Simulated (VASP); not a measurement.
Here is a VASP 6.6.1 calculation.

INCAR

```
PREC = Accurate ; ENCUT = 400
EDIFF = 1E-6 ; ISMEAR = 0
SIGMA = 0.04 ; LREAL = F
LASPH = T ; NELM = 120
ALGO = Normal ; ISIF = 2
LWAVE = F ; LCHARG = T
LDIPOL = T ; IDIPOL = 3
DIPOL = 0.5 0.5 0.500 ; GGA = PE
IVDW = 12 ; LELF = T
LVHAR = T ; LVACPOTAV = T
NBANDS = 32 ; GGA_COMPAT = F
NELMDL = -8
```

Contents of KPOINTS:

```
Automatic mesh
0
Gamma
  12 12 1
```

The input POSCAR:

```
HfZrS4
1.0
    3.6329904043      0.0000000000      0.0000000000
   -1.8164952022      3.1462619819      0.0000000000
    0.0000000000      0.0000000000     23.9800000000
S Hf Zr
4 1 1
Direct
    0.3333333333      0.6666666667      0.3193897752
    0.6666666667      0.3333333333      0.4400457214
    0.3333333333      0.6666666667      0.5588202945
    0.6666666667      0.3333333333      0.6809118989
    0.0000000000      0.0000000000      0.3797745630
    0.0000000000      0.0000000000      0.6198067047
```

Potentials or basis: VASP PAW PBE potentials, release 64 (S, Hf_pv, Zr_sv).

Launch:

```bash
$ cat potpaw_PBE.64/S/POTCAR potpaw_PBE.64/Hf_pv/POTCAR potpaw_PBE.64/Zr_sv/POTCAR > POTCAR
$ mpirun -np 1 vasp_std > vasp.out
```

Problem. Predict the band gap on the k mesh.

Solution. 1.04 eV (least direct gap 1.68 eV).

Problem. What does it give for the largest force?

Solution. 0.066 eV/Å.

Forces on the atoms (eV/Å):
```
S    0.000  0.000  0.061
S    0.000  0.000 -0.066
S    0.000  0.000 -0.006
S    0.000  0.000  0.013
Hf   0.000  0.000  0.001
Zr   0.000  0.000 -0.003
```

Caveat: spin-orbit coupling is left out, which moves the levels of the heavy elements.

The PBE+D3(BJ) single point behind this (6 atoms in its input) took 5.3 min of wall time on one MPI rank of Intel Xeon 8481C. The host was shared, so the time is rough.
